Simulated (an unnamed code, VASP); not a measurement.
Two plane-wave programs on CdS

Contents of INCAR:

```
  PREC = Accurate
  ENCUT = 520
  EDIFF = 1E-7
  ISMEAR = -1
  SIGMA = 0.02
  LREAL = F
  LASPH = T
  NELM = 60
  ALGO = Normal
  ISIF = 2
  LWAVE = F
  LCHARG = T
  GGA = PE
  LELF = T
  LVHAR = T
  NBANDS = 26
```

File KPOINTS:

```
regular mesh
0
Gamma
  12 12 4
```

The input POSCAR:

```
CdS
1.0
    3.9205556423      0.0000000000      0.0000000000
   -1.9602778211      3.3953007832      0.0000000000
    0.0000000000      0.0000000000      6.3695222782
Cd S
2 2
Direct
    0.3333333333      0.6666666667     -0.0008316381
    0.6666666667      0.3333333333      0.4991683619
    0.3333333333      0.6666666667      0.3758316381
    0.6666666667      0.3333333333      0.8758316381
```

Input for the unnamed code:

```yaml
crystal:
  lattice:
    - [3.9205556423, 0.0, 0.0]
    - [-1.9602778211, 3.3953007832, 0.0]
    - [0.0, 0.0, 6.3695222782]
  atoms:
    - { symbol: Cd, position: [0.3333333333, 0.6666666667, -0.0008316381] }
    - { symbol: Cd, position: [0.6666666667, 0.3333333333, 0.4991683619] }
    - { symbol: S, position: [0.3333333333, 0.6666666667, 0.3758316381] }
    - { symbol: S, position: [0.6666666667, 0.3333333333, 0.8758316381] }
kpoints:
  mp_grid: { grid: [12, 12, 4] }
  band_path:
    path:
      - [0.0, 0.0, 0.0]
      - [0.5, 0.0, 0.0]
      - [0.3333333333, 0.3333333333, 0.0]
      - [0.0, 0.0, 0.5]
      - [0.5, 0.0, 0.5]
      - [0.3333333333, 0.3333333333, 0.5]
    npoints: 1
hamiltonian:
  xc: pbe
scf:
  occupations: { method: fermi_dirac, width: 0.02 }
  n_extra_bands: 5
output:
  forces: true
  stress: true
  eigenvalues: true
```

Change from the starting cell: hydrostatic strain -5.9%.

Alike in both runs: task single point; functional PBE; k mesh 12 × 12 × 4; occupations fermi-dirac, width 0.02 eV; no spin polarisation.

|  | VASP | unnamed code |
| --- | --- | --- |
| version | VASP 6.6.1 | unnamed code |
| potentials or method | VASP PAW PBE potentials, release 64 (Cd, S) | plane waves, PAW |
| plane-wave cutoff (eV) | 520 | 420 |
| valence electrons in the cell | 36 | 52 |

|  | VASP | unnamed code | unnamed code less VASP |
| --- | --- | --- | --- |
| gap on the k mesh at the Fermi level (eV) | 1.58 | 1.57 | -0.016 |
| pressure (GPa) | 18.2 | 17.5 | -0.71 |
| traceless stress, the component that is largest in VASP (GPa) | 0.18 | 0.17 | -0.010 |

The functional is the same, so the differences come from potentials, cutoffs and numerics. VASP's potentials hold 36 valence electrons a cell and the unnamed code's 52, so a difference there can come from the potentials and not from the codes.
